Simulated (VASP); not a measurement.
Input of a VASP 6.6.1 run:

INCAR

```
SYSTEM = TiSi16
PREC = Accurate
ENCUT = 520
EDIFF = 1E-6
ISMEAR = 0
SIGMA = 0.05
LREAL = Auto
LASPH = .TRUE.
NELM = 80
ALGO = Normal
ISIF = 2
LWAVE = .FALSE.
LCHARG = .FALSE.
GGA = PS
NBANDS = 52
```

KPOINTS

```
regular mesh
0
G
  2 2 2
  0 0 0
```

Contents of POSCAR:

```
TiSi16
1.0
    0.0000000000      5.4300000000      5.4300000000
    5.4300000000      0.0000000000      5.4300000000
    5.4300000000      5.4300000000      0.0000000000
Si Ti
16 1
Direct
   -0.0133069982      0.0418421731     -0.0141756906
    0.1249884899      0.1353737569      0.1242658379
    0.0157782689     -0.0107775322      0.4975850829
    0.1249753223      0.1353613260      0.6155423573
    0.0057690608      0.5090907919      0.0067478821
    0.1092245856      0.6695875691      0.1104004604
    0.0057662063      0.5090256906      0.4780422652
    0.1517745856      0.6121318600      0.6178095764
    0.4983819521     -0.0106826888      0.0148359116
    0.6163944751      0.1352340700      0.1242499079
    0.4983966851     -0.0106920810      0.4976469613
    0.6369531308      0.0917569982      0.6358144567
    0.4770181400      0.5088820442      0.0068476059
    0.6170162983      0.6123768877      0.1522177716
    0.5140997238      0.4561954880      0.5146326888
    0.6171410681      0.6123484346      0.6180513812
    0.7655765193      0.7013930939      0.7663172192
```

Potentials or basis: VASP PAW PBE potentials, release 64 (Si, Ti_sv).

The run is started by

```sh
$ cat potpaw_PBE.64/Si/POTCAR potpaw_PBE.64/Ti_sv/POTCAR > POTCAR
$ mpirun -np 1 vasp_std > vasp.out
```

Problem. Predict the band gap on the k mesh.

Solution. Zero (bands 38 and 39 overlap by 0.29 eV).

Problem. Estimate the largest force.

Solution. 1.413 eV/Å.

Forces on the atoms (eV/Å):
```
Si  -0.099  0.097 -0.106
Si  -0.066  0.030 -0.069
Si  -0.077  0.074 -0.045
Si  -0.030  0.068 -0.069
Si  -0.098 -0.050 -0.086
Si  -0.088  0.092 -0.073
Si   0.048  0.098 -0.082
Si  -0.021  0.022 -0.341
Si  -0.032  0.070 -0.075
Si  -0.064  0.066 -0.030
Si  -0.070  0.027 -0.072
Si   0.179 -0.184  0.175
Si  -0.087  0.092  0.055
Si  -0.329  0.034 -0.036
Si   0.066 -0.054  0.069
Si  -0.045  0.318 -0.049
Ti   0.813 -0.800  0.835
```

Caveat: the k points lie up to 0.50 Å⁻¹ apart; the PAW data sets were made with another functional, which shifts forces and pressure a little.

The PBEsol single point behind this (17 atoms in its input) needed 3.9 min of wall time on one MPI rank of Intel Xeon Platinum 8259CL (Skylake/Cascade Lake). The host was shared with other jobs, which can slow a run.
